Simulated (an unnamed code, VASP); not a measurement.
## Te2Pt in VASP and in the unnamed code

```
CELL_PARAMETERS angstrom
4.03366 0.00000 0.00000
-2.01683 3.49325 0.00000
0.00000 0.00000 62.00699
ATOMIC_POSITIONS crystal
Te 0.66667 0.33333 0.35376
Te 0.33333 0.66667 0.39803
Te 0.66667 0.33333 0.43666
Te 0.33333 0.66667 0.48083
Te 0.66667 0.33333 0.51917
Te 0.33333 0.66667 0.56334
Te 0.66667 0.33333 0.60197
Te 0.33333 0.66667 0.64624
Pt 0.00000 0.00000 0.37625
Pt 0.00000 0.00000 0.45869
Pt 0.00000 0.00000 0.54131
Pt 0.00000 0.00000 0.62375
```

Alike in both runs: functional PBE; dispersion D3(BJ); k mesh 12 × 12 × 1; occupations gaussian, width 0.1 eV; no spin polarisation.

The unnamed code relaxed the structure, and its values are those at the end. VASP's run is a single point on that final structure, the one shown.

|  | VASP | unnamed code |
| --- | --- | --- |
| version | VASP 6.6.1 | unnamed code |
| potentials or method | VASP PAW PBE potentials, release 64 (Te, Pt) | scalar-relativistic, plane waves, PAW |
| plane-wave cutoff (eV) | 400 | 420 |
| valence electrons in the cell | 88 | 200 |

|  | VASP | unnamed code | unnamed code less VASP |
| --- | --- | --- | --- |
| gap on the k mesh at the Fermi level (eV) | none | none | - |
| rms of the force components (eV/Å) | 0.005 | 0.000 | -0.0048 |

A gap of «none» marks a metal or a gap that the smearing closes. VASP's potentials hold 88 valence electrons a cell and the unnamed code's 200, so a difference there can come from the potentials and not from the codes. The unnamed code's warnings: xc potential rough in thin density.

Spin-orbit coupling is off throughout.

Cost of the runs:

|  | VASP | unnamed code |
| --- | --- | --- |
| wall time | not given | 229 s |
| run on | 1 core | 8 threads |
| processor | Intel Xeon Platinum 8375C (Ice Lake) | Arm Neoverse V1 |
| launch command | `mpirun -np 1 vasp_std > vasp.out` | `dft run input.yaml --threads 8 --pin off --max-ram 22528MiB --backend cpu --events-out ev --progress --plain --runs-dir out` |

Each run was timed once on a host shared with other jobs, which can slow it. The unnamed code's time covers its whole relaxation, of 6 steps. The unnamed code was a development build.
